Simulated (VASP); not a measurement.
Here is a VASP 6.6.1 calculation.

File INCAR:

```
PREC = Accurate
ENCUT = 520
EDIFF = 1E-6
ISMEAR = 0
SIGMA = 0.1
LREAL = F
LASPH = T
NELM = 120
ALGO = Normal
ISIF = 2
LWAVE = F
LCHARG = T
LDIPOL = T
IDIPOL = 3
DIPOL = 0.5 0.5 0.500
GGA = PE
LELF = T
LVHAR = T
LVACPOTAV = T
NBANDS = 21
GGA_COMPAT = F
NELMDL = -8
```

The input KPOINTS:

```
regular mesh
0
Gamma
  3 3 1
```

POSCAR

```
MgTl2
1.0
    6.3538300000      0.0000000000      0.0000000000
   -3.1769150000      5.5025780000      0.0000000000
    0.0000000000      0.0000000000     14.0000000000
Mg Tl
1 2
Direct
    0.0000000000      0.0000000000      0.5000000000
    0.3333333300      0.6666666700      0.5000000000
    0.6666666700      0.3333333300      0.5000000000
```

Potentials or basis: VASP PAW PBE potentials, release 64 (Mg, Tl_d).

Launch:

```bash
$ cat potpaw_PBE.64/Mg/POTCAR potpaw_PBE.64/Tl_d/POTCAR > POTCAR
$ mpirun -np 1 vasp_std > vasp.out
```

(1) What does it give for the band gap on the k mesh?

Answers

(1) zero (bands 14 and 15 overlap by 0.92 eV).

Caveat: the k points lie up to 0.38 Å⁻¹ apart, too coarse for converged energies and pressures of a metal; spin-orbit coupling is left out, which moves the levels of the heavy elements.

The PBE single point behind this (3 atoms in its input) took 69 s of wall time on one MPI rank of Intel Xeon 8481C. The host was shared with other jobs, which can slow a run.
